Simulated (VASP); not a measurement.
# Al16HRu16 (a cell with a defect) in VASP: further runs, part 2 of 2

VASP 6.6.1.

**3. Single point, PBE**

The input, INCAR:

```
PREC     = Accurate       # precision mode
ENCUT    = 520            # plane-wave cutoff, eV
EDIFF    = 1E-6           # SCF threshold, eV
ISMEAR   = 1              # smearing method
SIGMA    = 0.1            # smearing width, eV
LREAL    = Auto         
LASPH    = True           # aspherical terms in the spheres
NELM     = 80             # most SCF steps
ALGO     = Normal         # electronic algorithm
ISIF     = 2              # what is computed and relaxed
LWAVE    = False          # write WAVECAR
LCHARG   = False          # write CHGCAR
GGA      = PE             # functional
NBANDS   = 158            # bands
LUSENCCL = False
```

The input, KPOINTS:

```
regular mesh
0
Gamma
  2 2 2
```

The input, POSCAR:

```
Al16HRu16
1.0
    0.0000000000      6.0068828200      6.0068828200
    6.0068828200      0.0000000000      6.0068828200
    6.0068828200      6.0068828200      0.0000000000
Al Ru H
16 16 1
Direct
    0.0007183426      0.0001341794     -0.0013912374
    0.2471806167      0.2491788245      0.2508610614
    0.0008526053      0.0028451529      0.4971895723
    0.2498936711      0.2493086755      0.7494316328
    0.0007669535      0.4993192126     -0.0005979807
    0.2508427491      0.7482699654      0.2496313054
    0.0007979180      0.4993366926      0.4984851694
    0.2508658892      0.7482904419      0.7492396864
    0.5017584145     -0.0008225564     -0.0012773680
    0.7507087511      0.2492564854      0.2494634147
    0.5017341923     -0.0008416179      0.4983688861
    0.7506881081      0.2492286840      0.7485933445
    0.5049240331      0.5026479774     -0.0047244970
    0.7728395308      0.7634626207      0.2309090324
    0.4865640112      0.4771892654      0.5171848849
    0.7473774060      0.7451035144      0.7528223266
    0.1263836873      0.1236453286      0.1239344969
    0.3748459172      0.3726978813      0.3717309904
    0.1263640432      0.1236616432      0.6241218802
    0.3748327656      0.3726980477      0.8787961507
    0.1325696745      0.6219100009      0.1217505854
    0.3763829873      0.8736384007      0.3740210301
    0.1210207560      0.6262128982      0.6253933384
    0.3745374377      0.8754901099      0.8740247908
    0.6238122354      0.1290033489      0.1226023583
    0.8715241593      0.3785043871      0.3740230278
    0.6281169640      0.1174577599      0.6262031594
    0.8754921908      0.3745333591      0.8740117224
    0.6258641316      0.6241582552      0.1317912341
    0.8773260871      0.8751930340      0.3763028292
    0.6259071656      0.6241178848      0.6164030681
    0.8773291669      0.8751822963      0.8692462724
    0.5761830393      0.6738085495      0.3740465841
```

Potentials or basis: VASP PAW PBE potentials, release 64 (Al, Ru_pv, H).

The run is started by

```bash
> cat potpaw_PBE.64/Al/POTCAR potpaw_PBE.64/Ru_pv/POTCAR potpaw_PBE.64/H/POTCAR > POTCAR
> mpirun -np 1 vasp_std > vasp.out
```

OUTCAR:

```text
PREC = Accurate
   ENCUT = 520
   EDIFF = 1E-6
   ISMEAR = 1
   LREAL = Auto
   LASPH = True
   NELM = 80
   ISIF = 2
   GGA = PE

 ion  position               nearest neighbor table
   1  0.001  0.000  0.999-  24 2.59  28 2.60  19 2.60  17 2.60  25 2.61  30 2.62  32 2.62  21 2.62
                            14 2.79   4 2.99  10 3.00  12 3.00   6 3.01   8 3.01
   2  0.247  0.249  0.251-  18 2.58  20 2.58  21 2.59  17 2.59  19 2.59  22 2.60  26 2.61  25 2.61
                             3 2.96   7 2.99   5 2.99  11 3.02   9 3.02  13 3.07
   3  0.001  0.003  0.497-  32 2.58  30 2.58  27 2.59  17 2.59  19 2.59  22 2.60  26 2.61  23 2.61
                             2 2.96  12 2.99  10 2.99   8 3.02   6 3.02  16 3.07
[... 1513 lines left out ...]
  external PRESSURE =      10.5765981 kB  Pullay stress =       0.0000000 kB

 VOLUME and BASIS-vectors are now :
 -----------------------------------------------------------------------------
  energy-cutoff  :      520.00
  volume of cell :      433.49
      direct lattice vectors                 reciprocal lattice vectors
     0.000000000  6.006882820  6.006882820    -0.083237848  0.083237848  0.083237848
     6.006882820  0.000000000  6.006882820     0.083237848 -0.083237848  0.083237848
     6.006882820  6.006882820  0.000000000     0.083237848  0.083237848 -0.083237848

 POSITION                                       TOTAL-FORCE (eV/Angst)
 -----------------------------------------------------------------------------------
      5.99933      6.00284      0.00512        -0.000280     -0.000670      0.001282
      3.00368      2.99168      2.98157        -0.002982      0.002940      0.004806
      3.00365      2.99168      0.02221        -0.002812      0.002538     -0.004968
      5.99932      6.00283      2.99865        -0.000160     -0.000578     -0.001369
      9.00264      6.00790      3.00396        -0.000962      0.000848      0.000916
      5.99428      3.00629      6.00155         0.003309      0.000913      0.000908
[... 25 lines left out ...]
     10.47858     10.49147     10.52713        -0.001727     -0.001084      0.003265
      6.29434      5.70792      7.50855        -0.011405      0.009234      0.001938
 -----------------------------------------------------------------------------------
    total drift:                                0.031678      0.006103     -0.000655

  FREE ENERGIE OF THE ION-ELECTRON SYSTEM (eV)
  ---------------------------------------------------
  free  energy   TOTEN  =      -231.6004896309 eV

  energy  without entropy=     -231.5792767855  energy(sigma->0) =     -231.59341868
```

OSZICAR:

```text
N       E                     dE             d eps       ncg     rms          rms(c)
DAV:   1     0.296313859717E+04    0.29631E+04   -0.15188E+05  2776   0.173E+03
DAV:   2    -0.641703868171E+02   -0.30273E+04   -0.29231E+04  2688   0.509E+02
DAV:   3    -0.235929948672E+03   -0.17176E+03   -0.16226E+03  3090   0.105E+02
DAV:   4    -0.241513644036E+03   -0.55837E+01   -0.55151E+01  2912   0.166E+01
DAV:   5    -0.241622374468E+03   -0.10873E+00   -0.10855E+00  3006   0.247E+00    0.485E+01
DAV:   6    -0.232869052444E+03    0.87533E+01   -0.79802E+01  2732   0.256E+01    0.102E+01
DAV:   7    -0.232847220516E+03    0.21832E-01   -0.11246E+01  2816   0.127E+01    0.115E+01
DAV:   8    -0.231862372683E+03    0.98485E+00   -0.58088E+00  3028   0.821E+00    0.703E+00
DAV:   9    -0.231675039543E+03    0.18733E+00   -0.81602E-01  2968   0.394E+00    0.239E+00
DAV:  10    -0.231603916910E+03    0.71123E-01   -0.24163E-01  3086   0.247E+00    0.870E-01
DAV:  11    -0.231602246025E+03    0.16709E-02   -0.34819E-02  2834   0.794E-01    0.538E-01
DAV:  12    -0.231601147686E+03    0.10983E-02   -0.11016E-02  3080   0.612E-01    0.367E-01
DAV:  13    -0.231600576625E+03    0.57106E-03   -0.36607E-03  2930   0.304E-01    0.105E-01
DAV:  14    -0.231600604452E+03   -0.27827E-04   -0.11031E-03  3130   0.188E-01    0.942E-02
DAV:  15    -0.231600499704E+03    0.10475E-03   -0.34072E-04  3094   0.113E-01    0.389E-02
DAV:  16    -0.231600503596E+03   -0.38927E-05   -0.97791E-05  3098   0.540E-02    0.310E-02
DAV:  17    -0.231600490455E+03    0.13141E-04   -0.36776E-05  3086   0.374E-02    0.958E-03
DAV:  18    -0.231600489631E+03    0.82455E-06   -0.52913E-06  2332   0.994E-03
   1 F= -.23160049E+03 E0= -.23159342E+03  d E =-.212128E-01
```

stdout:

```text
Offloading initialized ...    1 GPUs detected
 POSCAR found type information on POSCAR AlRuH
 POSCAR found :  3 types and      33 ions
 scaLAPACK will be used selectively (only on CPU)
 LDA part: xc-table for (Slater+PW92), standard interpolation
 POSCAR, INCAR and KPOINTS ok, starting setup
 FFT: planning ... GRIDC
 FFT: planning ... GRID_SOFT
 FFT: planning ... GRID
 WAVECAR not read
 entering main loop
```

Wall time 4 min (1 × NVIDIA H100 80GB with 1 thread of AMD EPYC 7R13 (Zen 3), shared host); peak memory 1.7 GiB.

Results:

* Free energy: -231.6005 eV
* Pressure: 1.1 GPa
* Largest force: 0.016 eV/Å
* Band gap on the k mesh: zero (an odd number of electrons rules out a gap without spin polarisation)

Forces in eV/Å, atoms in the order of the input:
```
Al   0.000 -0.001  0.001
Al  -0.003  0.003  0.005
Al  -0.003  0.003 -0.005
Al   0.000 -0.001 -0.001
Al  -0.001  0.001  0.001
Al   0.003  0.001  0.001
Al   0.004  0.001 -0.001
Al   0.002  0.000 -0.001
Al   0.004  0.001 -0.001
Al  -0.001  0.001 -0.001
Al   0.002  0.000  0.001
Al   0.004  0.001  0.001
Al   0.000  0.001 -0.004
Al  -0.004  0.002 -0.008
Al  -0.005  0.002  0.007
Al   0.000  0.001  0.004
Ru   0.002 -0.003  0.000
Ru  -0.002 -0.001 -0.003
Ru   0.003 -0.001  0.000
Ru   0.002  0.000 -0.002
Ru  -0.002  0.003  0.003
Ru   0.011 -0.011  0.000
Ru   0.002 -0.001 -0.002
Ru  -0.002  0.000  0.000
Ru   0.001 -0.001  0.002
Ru   0.000 -0.002  0.000
Ru  -0.003  0.003 -0.003
Ru   0.000 -0.001  0.000
Ru  -0.002 -0.003  0.000
Ru   0.002  0.000  0.002
Ru   0.000 -0.006  0.000
Ru  -0.002 -0.001  0.003
H   -0.011  0.009  0.002
```

Caveat: the k points lie up to 0.45 Å⁻¹ apart, too coarse for converged energies and pressures of a metal.

**4. Single point, PBE**

The input, INCAR:

```
SYSTEM = Al16HRu16
ALGO = Normal ; EDIFF = 1E-6
ENCUT = 520 ; GGA = PE
ISIF = 2 ; ISMEAR = 1
LASPH = .TRUE. ; LCHARG = .FALSE.
LREAL = Auto ; LUSENCCL = .FALSE.
LWAVE = .FALSE. ; NBANDS = 158
NELM = 80 ; PREC = Accurate
SIGMA = 0.1
```

The input, KPOINTS:

```
k-points
0
G
  4 4 4
  0 0 0
```

The input, POSCAR:

```
Al16HRu16
1.0
    0.0000000000      6.0068828200      6.0068828200
    6.0068828200      0.0000000000      6.0068828200
    6.0068828200      6.0068828200      0.0000000000
Al Ru H
16 16 1
Direct
    0.0007183800      0.0001341700     -0.0013912300
    0.2471805400      0.2491788500      0.2508610600
    0.0008525400      0.0028451900      0.4971895700
    0.2498936600      0.2493086800      0.7494316400
    0.0007669600      0.4993192500     -0.0005980000
    0.2508427500      0.7482700200      0.2496313300
    0.0007979100      0.4993366900      0.4984852500
    0.2508658700      0.7482904800      0.7492396200
    0.5017584400     -0.0008226000     -0.0012773600
    0.7507087300      0.2492564200      0.2494634500
    0.5017342500     -0.0008416600      0.4983688500
    0.7506880600      0.2492287500      0.7485933200
    0.5049240400      0.5026479900     -0.0047244500
    0.7728395500      0.7634626500      0.2309090100
    0.4865640300      0.4771892400      0.5171848800
    0.7473774400      0.7451034200      0.7528223400
    0.1263836900      0.1236453400      0.1239345100
    0.3748459200      0.3726978200      0.3717310200
    0.1263640000      0.1236616500      0.6241219100
    0.3748328000      0.3726980800      0.8787961600
    0.1325696600      0.6219100100      0.1217505900
    0.3763829600      0.8736384500      0.3740209900
    0.1210207500      0.6262129800      0.6253933200
    0.3745374300      0.8754900500      0.8740248100
    0.6238122100      0.1290033700      0.1226023400
    0.8715241000      0.3785044100      0.3740230500
    0.6281169700      0.1174577500      0.6262031700
    0.8754921200      0.3745333700      0.8740117600
    0.6258641700      0.6241582800      0.1317911800
    0.8773260600      0.8751930300      0.3763028200
    0.6259071700      0.6241178500      0.6164031100
    0.8773291300      0.8751823000      0.8692462400
    0.5761829900      0.6738085800      0.3740465900
```

The run is started by

```bash
> cat potpaw_PBE.64/Al/POTCAR potpaw_PBE.64/Ru_pv/POTCAR potpaw_PBE.64/H/POTCAR > POTCAR
> mpirun -np 1 vasp_std > vasp.out
```

It took 22 min on 1 × NVIDIA H100 80GB with 1 thread of AMD EPYC 7R13 (Zen 3), shared host; peak memory 2.5 GiB.

The run converged. Its results:

```
Free energy            : -230.9323 eV
Pressure               : 1.4 GPa
Largest force          : 0.066 eV/Å
Band gap on the k mesh : zero (an odd number of electrons rules out a gap without spin polarisation)
```

Forces in eV/Å, atoms in the order of the input:
```
Al   0.005 -0.006 -0.025
Al  -0.015  0.015 -0.058
Al  -0.015  0.015  0.058
Al   0.005 -0.006  0.025
Al  -0.011 -0.006 -0.015
Al   0.005 -0.002  0.018
Al   0.010  0.011 -0.017
Al   0.006 -0.002  0.016
Al   0.005 -0.003 -0.018
Al  -0.011 -0.006  0.015
Al   0.006 -0.002 -0.016
Al   0.010  0.011  0.016
Al  -0.001  0.003  0.059
Al   0.003 -0.005  0.023
Al   0.002 -0.005 -0.025
Al  -0.001  0.003 -0.059
Ru  -0.003  0.007  0.000
Ru   0.007 -0.021 -0.018
Ru  -0.007  0.004  0.000
Ru   0.022 -0.008 -0.016
Ru  -0.021  0.022  0.020
Ru   0.047 -0.047  0.000
Ru  -0.008  0.008 -0.024
Ru   0.008 -0.010  0.000
Ru  -0.008  0.008  0.025
Ru   0.013 -0.016  0.000
Ru  -0.021  0.022 -0.020
Ru  -0.003  0.002  0.000
Ru  -0.041  0.000  0.000
Ru   0.021 -0.008  0.016
Ru  -0.003  0.034  0.000
Ru   0.007 -0.021  0.018
H   -0.009  0.006  0.002
```

Stress tensor (GPa, compression positive):
```
 0.98 -0.41  0.00
-0.41  0.98  0.00
 0.00  0.00  2.21
```

Levels at points of the mesh, in eV from the Fermi level:
| k point | band 133 | band 134 | band 135 | band 136 | band 137 | band 138 | band 139 | band 140 |
| --- | --- | --- | --- | --- | --- | --- | --- | --- |
| (0.00, 0.00, 0.00) | -1.19 | -1.18 | -1.18 | 0.08 | 0.11 | 0.11 | 0.33 | 0.33 |
| (0.50, 0.00, 0.00) | -0.36 | -0.34 | -0.31 | -0.29 | -0.29 | -0.27 | 0.03 | 0.05 |
| (0.00, 0.50, 0.00) | -0.36 | -0.34 | -0.31 | -0.29 | -0.29 | -0.27 | 0.03 | 0.05 |
| (0.00, 0.00, 0.50) | -0.35 | -0.34 | -0.30 | -0.29 | -0.27 | -0.27 | 0.01 | 0.05 |
| (0.50, 0.50, 0.50) | -0.35 | -0.34 | -0.30 | -0.29 | -0.27 | -0.27 | 0.01 | 0.05 |
| (0.50, 0.50, 0.00) | -0.51 | -0.50 | 0.19 | 0.21 | 0.63 | 0.63 | 0.65 | 0.66 |
| (0.00, 0.50, 0.50) | -0.53 | -0.51 | 0.22 | 0.22 | 0.39 | 0.49 | 0.63 | 0.69 |
| (0.50, 0.00, 0.50) | -0.53 | -0.51 | 0.22 | 0.22 | 0.39 | 0.49 | 0.63 | 0.69 |

**5. Overview**

| cell | k mesh | gap on the mesh (eV) | pressure (GPa) | largest force (eV/Å) |
| --- | --- | --- | --- | --- |
| as given, atomic positions A | 2 × 2 × 2 | none | 1.1 | 0.03 |
| as given, atomic positions B | 2 × 2 × 2 | none | 1.1 | 0.02 |
| as given, atomic positions B | 4 × 4 × 4 | none | 1.4 | 0.07 |

Alike in all rows: task single point; level PBE; potentials or basis VASP PAW PBE potentials, release 64 (Al, Ru_pv, H); no spin polarisation; cutoff (eV) 520; smearing methfessel-paxton 0.1 eV.

Caveats: some runs use coarse meshes.

Absolute energies hang on the potentials; compare differences alone.
